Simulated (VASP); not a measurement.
# CrO2 (P4_2/mnm) in VASP: further runs

The runs below take CrO2 through relaxation of shape and atoms at fixed volume, with PBE.

Everything below comes from runs of VASP 6.6.1. Logs are shortened: lines on timing, memory, paths and dates and some standing lists are left out, and cuts for length are marked.

**1. The cell of the first run**

It takes space group P4_2/mnm (No. 136, tetragonal). The conventional cell has a = 4.567 Å, b = 4.567 Å, c = 2.712 Å, α = 90.00°, β = 90.00°, γ = 90.00°. Cr (site symmetry mmm) has 6 O at 1.89 to 1.91 Å within 2.5 Å. Within 2.5 Å of O (site symmetry m2m) lie 3 Cr at 1.89 to 1.91 Å.

**2. Relaxation of shape and atoms at fixed volume, PBE (9.43 Å³/atom)**

Input file INCAR:

```
SYSTEM = CrO2
  ALGO = Normal
  EDIFF = 1E-6
  EDIFFG = -0.01
  ENCUT = 600
  GGA = PE
  IBRION = 2
  ISIF = 4
  ISMEAR = 0
  LASPH = .True.
  LCHARG = .False.
  LREAL = .False.
  LWAVE = .False.
  NELM = 100
  NSW = 60
  PREC = Accurate
  SIGMA = 0.05
```

Input file KPOINTS:

```
k-points
0
Gamma
  6 6 10
  0 0 0
```

Input file POSCAR:

```
CrO2
1.0
    4.5666375990      0.0000000000      0.0000000000
    0.0000000000      4.5666375990      0.0000000000
    0.0000000000      0.0000000000      2.7123552612
Cr O
2 4
Direct
    0.0000000000      0.0000000000      0.0000000000
    0.5000000000      0.5000000000      0.5000000000
    0.2927157642      0.2927157642      0.0000000000
    0.2072842358      0.7927157642      0.5000000000
    0.7072842358      0.7072842358      0.0000000000
    0.7927157642      0.2072842358      0.5000000000
```

Potentials or basis: VASP PAW PBE potentials, release 64 (Cr_pv, O).

Run with:

```
$ cat potpaw_PBE.64/Cr_pv/POTCAR potpaw_PBE.64/O/POTCAR > POTCAR
$ mpirun -np 1 vasp_std > vasp.out
```

OUTCAR:

```text
SYSTEM = CrO2
   EDIFF = 1E-6
   EDIFFG = -0.01
   ENCUT = 600
   GGA = PE
   IBRION = 2
   ISIF = 4
   ISMEAR = 0
   LASPH = .True.
   LREAL = .False.
   NELM = 100
   NSW = 60
   PREC = Accurate

 ion  position               nearest neighbor table
   1  0.000  0.000  0.000-   3 1.89   5 1.89   4 1.91   6 1.91   4 1.91   6 1.91
   2  0.500  0.500  0.500-   4 1.89   6 1.89   5 1.91   3 1.91   3 1.91   5 1.91
   3  0.293  0.293  0.000-   1 1.89   2 1.91   2 1.91
   4  0.207  0.793  0.500-   2 1.89   1 1.91   1 1.91
   5  0.707  0.707  0.000-   1 1.89   2 1.91   2 1.91
   6  0.793  0.207  0.500-   2 1.89   1 1.91   1 1.91

  LATTYP: Found a simple tetragonal cell.
 ALAT       =     4.5666375990
 C/A-ratio  =     0.5939501882

  Lattice vectors:

 A1 = (   4.5666375990,   0.0000000000,   0.0000000000)
 A2 = (   0.0000000000,   4.5666375990,   0.0000000000)
 A3 = (   0.0000000000,   0.0000000000,   2.7123552612)

Analysis of symmetry for initial positions (statically):
=====================================================================
 Subroutine PRICEL returns:
 Original cell was already a primitive cell.

 Routine SETGRP: Setting up the symmetry group for a
 simple tetragonal supercell.

 Subroutine GETGRP returns: Found 16 space group operations
 (whereof  8 operations were pure point group operations)
 out of a pool of 16 trial point group operations.

The static configuration has the point symmetry D_2h.
 The point group associated with its full space group is D_4h.

Analysis of symmetry for dynamics (positions and initial velocities):
=====================================================================
 Subroutine PRICEL returns:
 Original cell was already a primitive cell.

 Routine SETGRP: Setting up the symmetry group for a
 simple tetragonal supercell.

 Subroutine GETGRP returns: Found 16 space group operations
 (whereof  8 operations were pure point group operations)
 out of a pool of 16 trial point group operations.

The dynamic configuration has the point symmetry D_2h.
 The point group associated with its full space group is D_4h.

 Subroutine INISYM returns: Found 16 space group operations
 (whereof  8 operations are pure point group operations),
 and found     1 'primitive' translations

----------------------------------------------------------------------------------------

                                     Primitive cell

  volume of cell :      56.5639

  direct lattice vectors                    reciprocal lattice vectors
     4.566637599  0.000000000  0.000000000     0.218979496  0.000000000  0.000000000
     0.000000000  4.566637599  0.000000000     0.000000000  0.218979496  0.000000000
     0.000000000  0.000000000  2.712355261     0.000000000  0.000000000  0.368683267

  length of vectors
     4.566637599  4.566637599  2.712355261     0.218979496  0.218979496  0.368683267

  position of ions in fractional coordinates (direct lattice)
     0.000000000  0.000000000  0.000000000
     0.500000000  0.500000000  0.500000000
     0.292715764  0.292715764  0.000000000
     0.207284236  0.792715764  0.500000000
     0.707284236  0.707284236  0.000000000
     0.792715764  0.207284236  0.500000000

  ion indices of the primitive-cell ions
   primitive index   ion index
                 1           1
                 2           2
                 3           3
                 4           4
                 5           5
                 6           6

----------------------------------------------------------------------------------------

 KPOINTS: k-points

Automatic generation of k-mesh.
 Grid dimensions read from file:
 generate k-points for:    6    6   10

 Generating k-lattice:

  Cartesian coordinates                     Fractional coordinates (reciprocal lattice)
     0.036496583  0.000000000  0.000000000     0.166666667  0.000000000  0.000000000
     0.000000000  0.036496583  0.000000000     0.000000000  0.166666667  0.000000000
     0.000000000  0.000000000  0.036868327     0.000000000  0.000000000  0.100000000

  Length of vectors
     0.036496583  0.036496583  0.036868327

  Shift w.r.t. Gamma in fractional coordinates (k-lattice)
     0.000000000  0.000000000  0.000000000

 Subroutine IBZKPT returns following result:
 ===========================================

 Found     60 irreducible k-points:

 Following reciprocal coordinates:
            Coordinates               Weight
  0.000000  0.000000  0.000000      1.000000
  0.166667  0.000000  0.000000      4.000000
  0.333333  0.000000  0.000000      4.000000
  0.500000  0.000000  0.000000      2.000000
  0.166667  0.166667  0.000000      4.000000
  0.333333  0.166667  0.000000      8.000000
[... 16 lines left out ...]
  0.333333  0.000000  0.200000      8.000000
  0.500000  0.000000  0.200000      4.000000
 [... further k-points ...]
   k-points           NKPTS =     60   k-points in BZ     NKDIM =     60   number of bands    NBANDS=     28
   number of dos      NEDOS =    301   number of ions     NIONS =      6
   total plane-waves  NPLWV =  31104
   dimension x,y,z NGX =    36 NGY =   36 NGZ =   24
   dimension x,y,z NGXF=    72 NGYF=   72 NGZF=   48
   ions per type =               2   4
   NGX,Y,Z   is equivalent  to a cutoff of  13.11, 13.11, 14.71 a.u.
   NGXF,Y,Z  is equivalent  to a cutoff of  26.21, 26.21, 29.42 a.u.
 SYSTEM =  CrO2
   PREC   = accura    normal or accurate (medium, high low for compatibility)
   ISTART =      0    job   : 0-new  1-cont  2-samecut
   ICHARG =      2    charge: 1-file 2-atom 10-const
   ISPIN  =      1    spin polarized calculation?
   LNONCOLLINEAR =      F non collinear calculations
   LSORBIT =      F    spin-orbit coupling
   LASPH  =      T    aspherical Exc in radial PAW
   ENCUT  =  600.0 eV  44.10 Ry    6.64 a.u.   9.12  9.12  5.42*2*pi/ulx,y,z
   NELM   =    100;   NELMIN=  2; NELMDL= -5     # of ELM steps
   EDIFF  = 0.1E-05   stopping-criterion for ELM
   LREAL  =      F    real-space projection
   EDIFFG = -.1E-01   stopping-criterion for IOM
   NSW    =     60    number of steps for IOM
   IBRION =      2    ionic relax: 0-MD 1-quasi-New 2-CG
   NFREE  =      1    steps in history (QN), initial steepest desc. (CG)
   ISIF   =      4    stress and relaxation
   ISYM   =      2    0-nonsym 1-usesym 2-fastsym
   POTIM  = 0.5000    time-step for ionic-motion
   TEBEG  =    0.0;   TEEND  =   0.0 temperature during run
   PSTRESS=    0.0 pullay stress
   NELECT =      48.0000    total number of electrons
   NUPDOWN=      -1.0000    fix difference up-down
   EMIN   =  10.00;   EMAX   =-10.00  energy-range for DOS
   EFERMI =   0.00;   METHOD = LEGACY
   ISMEAR =     0;   SIGMA  =   0.05  broadening in eV -4-tet -1-fermi 0-gaus
   EFERMI_NEDOS =   21; number of points for ismear=-14 and -15
   IALGO  =     38    algorithm
   IMIX   =      4    mixing-type and parameters
     AMIX     =   0.40;   BMIX     =  1.00
     AMIX_MAG =   1.60;   BMIX_MAG =  1.00
  volume/ion in A,a.u.               =       9.43        63.62
  Fermi-wavevector in a.u.,A,eV,Ry     =   1.549918  2.928920 32.684533  2.402245
  Thomas-Fermi vector in A             =   2.654656
   LORBIT       =      0    0 simple, 1 ext, 2 COOP (PROOUT), +10 PAW based schemes
   GGA     = PE    functional components
   LHFCALC =     F    Hartree Fock is set to
   AEXX    =    0.0000 exact exchange contribution
   IVDW    =     0    specifies the selected vdW correction
   LEPSILON=     F    determine dielectric tensor
   LRPA    =     F    only Hartree local field effects (RPA)
 conjugate gradient relaxation of ions
 non-spin polarized calculation
 Gauss-broadening in eV      SIGMA  =   0.05
  energy-cutoff  :      600.00
  volume of cell :       56.56
 maximum number of plane-waves:      1908
   NGX = 19   NGY = 19   NGZ = 11

--------------------------------------- Ionic step        1  -------------------------------------------

 number of electron      47.9999986 magnetization

 Free energy of the ion-electron system (eV)
  ---------------------------------------------------
  ext. energy  EPLUGINS =         0.00000000
  ---------------------------------------------------
  free energy    TOTEN  =       -49.44597754 eV

  energy without entropy =      -49.43610611  energy(sigma->0) =      -49.44104182

------------------------ aborting loop because EDIFF is reached ----------------------------------------

  FORCE on cell =-STRESS in cart. coord.  units (eV):
  Direction    XX          YY          ZZ          XY          YZ          ZX
  --------------------------------------------------------------------------------------
  -------------------------------------------------------------------------------------
  Total       -1.6599128     -1.6599128     -1.6450127     -0.0000000      0.0000000      0.0000000
  in kB      -47.0171382    -47.0171382    -46.5950904     -0.0000000      0.0000000      0.0000000
  external PRESSURE =     -46.8764556 kB  Pullay stress =       0.0000000 kB
[... 145 lines left out ...]
  energy  without entropy=      -49.4371754477  energy(sigma->0) =      -49.44197544

--------------------------------------- Ionic step        5  -------------------------------------------

 number of electron      47.9999981 magnetization

 Free energy of the ion-electron system (eV)
  ---------------------------------------------------
  ext. energy  EPLUGINS =         0.00000000
  ---------------------------------------------------
  free energy    TOTEN  =       -49.44685028 eV

  energy without entropy =      -49.43731988  energy(sigma->0) =      -49.44208508

 E-fermi :   5.9500     XC(G=0): -11.9767

 val. band max:        5.9449546915   @ k =   0.5000   0.5000   0.2000
 cond. band min:       5.9515491516   @ k =   0.1667   0.0000   0.1000
 fundamental gap:      0.0065944601
 Fermi energy:         5.9499562227

 k-point     1 :       0.0000    0.0000    0.0000
  band No.  band energies     occupation
      1     -38.2427      2.00000
      2     -38.2427      2.00000
      3     -38.1524      2.00000
      4     -38.1524      2.00000
      5     -38.1494      2.00000
      6     -38.1387      2.00000
[... 733 lines left out ...]
     27       6.8736      0.00000
     28       6.8736      0.00000

 [... further k-points ...]
[... 5 lines left out ...]
  --------------------------------------------------------------------------------------
  -------------------------------------------------------------------------------------
  Total       -1.5636620     -1.5636620     -1.5275703      0.0000000      0.0000000      0.0000000
  in kB      -44.2908266    -44.2908266    -43.2685292      0.0000000      0.0000000      0.0000000
  external PRESSURE =     -43.9500608 kB  Pullay stress =       0.0000000 kB
[... 21 lines left out ...]
  FREE ENERGIE OF THE ION-ELECTRON SYSTEM (eV)
  ---------------------------------------------------
  free  energy   TOTEN  =       -49.4468502818 eV

  energy  without entropy=      -49.4373198775  energy(sigma->0) =      -49.44208508

 reached required accuracy - stopping structural energy minimisation
```

Wall time 4 min (1 thread of Intel Xeon 6975P-C (Granite Rapids), shared host); peak memory 0.24 GiB.

What came out:

* Free energy: -49.4469 eV
* Energy gained by relaxing: 0.1 meV/atom
* Ionic steps: 5
* Pressure after relaxing: -4.4 GPa
* Band gap on the k mesh: zero (bands 24 and 25 overlap by 0.84 eV)

The path:
```
step  energy change (eV)  largest force (eV/Å)  pressure (GPa)  volume (Å³)
   1              0.0000                0.0760           -4.69        56.56
   2             -0.0007                0.0199           -4.50        56.56
   3             -0.0008                0.0050           -4.43        56.56
   4             -0.0008                0.0010           -4.37        56.56
   5             -0.0009                0.0008           -4.40        56.56
```

Final structure:
```
Cr O
1.0
     4.56450    0.00000    0.00000
     0.00000    4.56450    0.00000
     0.00000    0.00000    2.71489
Cr O
2 4
Direct
  0.00000 0.00000 0.00000
  0.50000 0.50000 0.50000
  0.29358 0.29358 0.00000
  0.20642 0.79358 0.50000
  0.70642 0.70642 0.00000
  0.79358 0.20642 0.50000
```

Caveat: the run has no spin polarisation; semilocal functionals often make such compounds metallic where correlation or magnetic order opens a gap, which also shifts bond lengths. With open d or f shells a metallic result of PBE can be an artefact of self-interaction; +U or a hybrid may open a gap.

**3. Relaxation of shape and atoms at fixed volume, PBE (9.61 Å³/atom)**

This run uses another cell than the first one, of 9.61 Å³/atom.

Input file INCAR:

```
PREC = Accurate
ENCUT = 600
EDIFF = 1E-7
ISMEAR = 0
SIGMA = 0.05
LREAL = F
LASPH = T
NELM = 100
ALGO = Normal
ISIF = 4
LWAVE = F
LCHARG = F
GGA = PE
IBRION = 2
NSW = 60
EDIFFG = -0.01
```

Input file KPOINTS:

```
Automatic mesh
0
Gamma
  6 6 10
```

Input file POSCAR:

```
CrO2
1.0
    4.5939327794      0.0000000000      0.0000000000
    0.0000000000      4.5939327794      0.0000000000
    0.0000000000      0.0000000000      2.7327730353
Cr O
2 4
Direct
    0.0000000000      0.0000000000      0.0000000000
    0.5000000000      0.5000000000      0.5000000000
    0.2937426942      0.2937426942      0.0000000000
    0.2062573058      0.7937426942      0.5000000000
    0.7062573058      0.7062573058      0.0000000000
    0.7937426942      0.2062573058      0.5000000000
```

Potentials or basis: VASP PAW PBE potentials, release 64 (Cr_pv, O).

Run with:

```
$ cat potpaw_PBE.64/Cr_pv/POTCAR potpaw_PBE.64/O/POTCAR > POTCAR
$ mpirun -np 1 vasp_std > vasp.out
```

Run time: 6.7 min. Hardware: 1 thread of Intel Xeon 6975P-C (Granite Rapids), shared host; peak memory 0.25 GiB.

Results (log left out):

| Property | Result |
| --- | --- |
| Free energy | -49.4050 eV |
| Energy gained by relaxing | 0.2 meV/atom |
| Ionic steps | 5 |
| Pressure after relaxing | -8.6 GPa |
| Band gap on the k mesh | zero (bands 24 and 25 overlap by 0.76 eV) |

The path:
```tsv
step	energy change (eV)	largest force (eV/Å)	pressure (GPa)	volume (Å³)
1	0.0000	0.0772	-8.93	57.67
2	-0.0008	0.0251	-8.73	57.67
3	-0.0009	0.0016	-8.64	57.67
4	-0.0009	0.0005	-8.62	57.67
5	-0.0009	0.0001	-8.61	57.67
```

Final structure:
```yaml
crystal:
  lattice:
    - [4.59247, 0.00000, 0.00000]
    - [0.00000, 4.59247, 0.00000]
    - [0.00000, 0.00000, 2.73452]
  atoms:
    - { symbol: Cr, position: [0.00000, 0.00000, 0.00000] }
    - { symbol: Cr, position: [0.50000, 0.50000, 0.50000] }
    - { symbol: O, position: [0.29463, 0.29463, 0.00000] }
    - { symbol: O, position: [0.20537, 0.79463, 0.50000] }
    - { symbol: O, position: [0.70537, 0.70537, 0.00000] }
    - { symbol: O, position: [0.79463, 0.20537, 0.50000] }
```

Levels at points of the mesh, in eV from the Fermi level:
```
           k point  band 22  band 23  band 24  band 25  band 26  band 27
(0.00, 0.00, 0.00)    -1.38    -1.08    -1.05    -0.23    -0.23    -0.19
(0.50, 0.00, 0.00)    -2.03    -0.48    -0.48     0.40     0.40     0.93
(0.50, 0.50, 0.00)    -2.37    -1.12    -1.12    -0.22    -0.22     1.33
(0.00, 0.00, 0.50)    -3.05     0.38     0.38     0.79     0.79     0.91
(0.50, 0.00, 0.50)    -2.34    -0.81    -0.81     0.72     0.72     1.17
(0.50, 0.50, 0.50)    -2.12     0.14     0.14     0.33     0.33     0.75
```

Caveat: the run has no spin polarisation; semilocal functionals often make such compounds metallic where correlation or magnetic order opens a gap, which also shifts bond lengths.
